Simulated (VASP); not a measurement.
Write the native input for VASP 6.6.1 that does the following.

```yaml
Task: relaxation of cell and atoms
Functional: PBE
Potentials_or_basis: VASP PAW PBE potentials, release 64 (In_d, S)
Cutoff: 600 eV
k_mesh: 12 × 12 × 6
Occupations: gaussian, width 0.01 eV
Spin: no spin polarisation
Dipole_correction: no
Further_INCAR_settings: ALGO = Normal; EDIFF = 1e-06; IBRION = 2; EDIFFG = -0.01; NSW = 100; ISIF = 3
```

The structure of In2S lies in POSCAR:

```
In2S
1.0
    3.8107445509      0.0000000000      0.0000000000
   -1.9053722755      3.3002015884      0.0000000000
    0.0000000000      0.0000000000      8.0809208011
In S
2 1
Direct
    0.3333333333      0.6666666667      0.7746291582
    0.3333333333      0.6666666667      0.2253708418
    0.0000000000      0.0000000000      0.0000000000
```

The cell was generated, and may not be a known phase.

The input as run:

INCAR

```
PREC = Accurate
ENCUT = 600
EDIFF = 1E-6
ISMEAR = 0
SIGMA = 0.01
LREAL = F
LASPH = T
NELM = 80
ALGO = Normal
ISIF = 3
LWAVE = F
LCHARG = F
GGA = PE
IBRION = 2
NSW = 100
EDIFFG = -0.01
```

KPOINTS

```
regular mesh
0
Gamma
  12 12 6
```

Potentials or basis: VASP PAW PBE potentials, release 64 (In_d, S).

The run is started by

```sh
$ cat potpaw_PBE.64/In_d/POTCAR potpaw_PBE.64/S/POTCAR > POTCAR
$ mpirun -np 1 vasp_std > vasp.out
```

It gave:

The relaxed volume is 33.89 Å³/atom. The relaxed cell is a = 3.811 Å, b = 3.811 Å, c = 8.083 Å, α = 90.00°, β = 90.00°, γ = 120.00° and the space group after relaxing (to 0.1 Å) is P-6m2 (No. 187). The energy gained by relaxing is 0.0 meV/atom. The ionic steps are 2. The pressure after relaxing is 0.0 GPa, the largest force after relaxing is 0.003 eV/Å and the band gap on the k mesh is 0.18 eV (least direct gap 0.21 eV).

Caveat: spin-orbit coupling is left out, which moves the levels of the heavy elements.

It took 6.1 min on 1 thread of AMD EPYC (Zen 3), with other jobs on the host, peak memory 0.33 GiB.
